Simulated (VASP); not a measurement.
Input of a VASP 6.6.1 run:

File INCAR:

```
SYSTEM = Hf2CO2
PREC = Accurate ; ENCUT = 520
EDIFF = 1E-6 ; ISMEAR = 0
SIGMA = 0.03 ; LREAL = .FALSE.
LASPH = .TRUE. ; NELM = 120
ALGO = Normal ; ISIF = 2
LWAVE = .FALSE. ; LCHARG = .FALSE.
LDIPOL = .TRUE. ; IDIPOL = 3
DIPOL = 0.5 0.5 0.500 ; GGA = PS
IVDW = 12 ; NBANDS = 26
GGA_COMPAT = .FALSE. ; NELMDL = -8
```

The input KPOINTS:

```
Automatic mesh
0
G
  12 12 1
  0 0 0
```

POSCAR

```
Hf2CO2
1.0
    3.2500000000      0.0000000000      0.0000000000
   -1.6250000000      2.8145825623      0.0000000000
    0.0000000000      0.0000000000     18.5800000000
O Hf C
2 2 1
Direct
    0.6666670000      0.3333330000      0.3767491927
    0.3333330000      0.6666670000      0.6232508073
    0.3333330000      0.6666670000      0.4321851453
    0.6666670000      0.3333330000      0.5678148547
    0.0000000000      0.0000000000      0.5000000000
```

Potentials or basis: VASP PAW PBE potentials, release 64 (O, Hf_pv, C).

The run is started by

```console
$ cat potpaw_PBE.64/O/POTCAR potpaw_PBE.64/Hf_pv/POTCAR potpaw_PBE.64/C/POTCAR > POTCAR
$ mpirun -np 1 vasp_std > vasp.out
```

Estimate the band gap on the k mesh.

1.07 eV (least direct gap 1.89 eV).

Estimate the largest force.

3.931 eV/Å.

Predict the dispersion energy per atom.

-0.167 eV.

Forces in eV/Å, atoms in the order of the input:
```
O    0.000  0.000  1.526
O    0.000  0.000 -1.526
Hf   0.000  0.000 -3.931
Hf   0.000  0.000  3.931
C    0.000  0.000  0.000
```

Caveat: the PAW data sets were made with another functional, which shifts forces and pressure a little; spin-orbit coupling is left out, which moves the levels of the heavy elements.

Run time: the PBEsol+D3(BJ) single point behind this (5 atoms in its input) took 1.9 min on one MPI rank of Intel Xeon Platinum 8375C (Ice Lake). The host was shared with other jobs.
